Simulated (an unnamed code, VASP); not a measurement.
**Ta2SiO3: VASP beside the unnamed code**

The input INCAR:

```
SYSTEM = Ta2SiO3
PREC = Accurate
ENCUT = 600
EDIFF = 1E-6
ISMEAR = 0
SIGMA = 0.1
LREAL = .False.
LASPH = .True.
NELM = 60
ALGO = Fast
ISIF = 3
LWAVE = .False.
LCHARG = .False.
GGA = PE
IBRION = 2
NSW = 100
EDIFFG = -0.01
```

File KPOINTS:

```
regular mesh
0
Gamma
  12 12 12
  0 0 0
```

POSCAR

```
Ta2SiO3
1.0
    2.4320143211      1.4041241229      4.7777386212
   -2.4320143211      1.4041241229      4.7777386212
    0.0000000000     -2.8082482459      4.7777386212
Ta Si O
2 1 3
Direct
    0.7456685360      0.7456685360      0.7456685360
    0.2543314640      0.2543314640      0.2543314640
    0.0000000000      0.0000000000      0.0000000000
    0.0000000000      0.5000000000      0.0000000000
    0.5000000000      0.0000000000      0.0000000000
    0.0000000000      0.0000000000      0.5000000000
```

Input for the unnamed code:

```yaml
crystal:
  lattice:
    - [2.4320143211, 1.4041241229, 4.7777386212]
    - [-2.4320143211, 1.4041241229, 4.7777386212]
    - [0.0, -2.8082482459, 4.7777386212]
  atoms:
    - { symbol: Ta, position: [0.745668536, 0.745668536, 0.745668536] }
    - { symbol: Ta, position: [0.254331464, 0.254331464, 0.254331464] }
    - { symbol: Si, position: [0.0, 0.0, 0.0] }
    - { symbol: O, position: [0.0, 0.5, 0.0] }
    - { symbol: O, position: [0.5, 0.0, 0.0] }
    - { symbol: O, position: [0.0, 0.0, 0.5] }
basis:
  ecutwfc: 420
kpoints:
  mp_grid: { grid: [12, 12, 12] }
hamiltonian:
  xc: pbe
scf:
  occupations: { method: gaussian, width: 0.1 }
output:
  forces: true
  stress: true
  eigenvalues: true
relax:
  adjacent_minimum: "off"
  f_tol: 0.01
  max_steps: 80
  cell: { stress_tol: 0.05 }
```

Change from the starting cell: species swapped into the Hf2Al3Ni type (R-3m, No. 166).

Alike in both runs: task relaxation of cell and atoms; functional PBE; k mesh 12 × 12 × 12; occupations gaussian, width 0.1 eV; no spin polarisation.

|  | VASP | unnamed code |
| --- | --- | --- |
| version | VASP 6.6.1 | unnamed code |
| potentials or method | VASP PAW PBE potentials, release 64 (Ta_pv, Si, O) | scalar-relativistic, plane waves, PAW |
| plane-wave cutoff (eV) | 600 | 420 |
| valence electrons in the cell | 44 | 48 |

VASP gave:

| Item | Value |
| --- | --- |
| gap on the k mesh at the Fermi level, each at its own relaxed structure (eV) | none |
| relaxed volume (Å³/atom) | 16.35 |
| relaxed length of the cell vector where the two differ most in proportion (Å) | 5.547 |

Q: Which values does the unnamed code return?

A: gap on the k mesh at the Fermi level, each at its own relaxed structure (eV): none; relaxed volume (Å³/atom): 16.38; relaxed length of the cell vector where the two differ most in proportion (Å): 5.561.

A gap of «none» marks a metal or a gap that the smearing closes. VASP's potentials hold 44 valence electrons a cell and the unnamed code's 48, so a difference there can come from the potentials and not from the codes.

Spin-orbit coupling is off throughout.

Run times:

- unnamed code: 107 s of wall time on 1 thread of an AMD EPYC 7R43 (Zen 3), started by `dft run input.yaml --threads 1 --pin off --max-ram 2560MiB --backend cpu --events-out ev --progress --plain --runs-dir out`.

Each run was timed once on a shared host, so it is rough. The unnamed code's time covers its whole relaxation, of 5 steps. The unnamed code was a development build.
